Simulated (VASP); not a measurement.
Here is a VASP 6.6.1 calculation.

The input INCAR:

```
SYSTEM = Pb
PREC = Accurate ; ENCUT = 520
EDIFF = 1E-6 ; ISMEAR = 0
SIGMA = 0.1 ; LREAL = .FALSE.
LASPH = .TRUE. ; NELM = 80
ALGO = Fast ; ISIF = 2
LWAVE = .FALSE. ; LCHARG = .TRUE.
GGA = PE ; LELF = .TRUE.
LVHAR = .TRUE. ; NBANDS = 21
```

Contents of KPOINTS:

```
Automatic mesh
0
G
  12 12 6
  0 0 0
```

POSCAR

```
Pb
1.0
    3.1222173334     -1.7376461680     -0.4011268349
    3.1222173334      1.7376461680     -0.4011268349
   -2.9783031928      0.0000000000      6.2801799375
Pb
2
Direct
   -0.0000138783     -0.0000138783      0.2499432073
    1.0000138783      1.0000138783      0.7500567927
```

Potentials or basis: VASP PAW PBE potentials, release 64 (Pb_d).

Run with:

```sh
$ cat potpaw_PBE.64/Pb_d/POTCAR > POTCAR
$ mpirun -np 1 vasp_std > vasp.out
```

Q: What does it give for the band gap on the k mesh?

A: Zero (bands 14 and 15 overlap by 6.60 eV).

Q: Estimate the pressure.

A: 0.0 GPa.

Caveat: spin-orbit coupling is left out, which moves the levels of the heavy elements.

Timing: the PBE single point behind this (2 atoms in its input) needed 2.7 min on one MPI rank of Intel Xeon 6975P-C (Granite Rapids). The host was shared, so the time is rough.
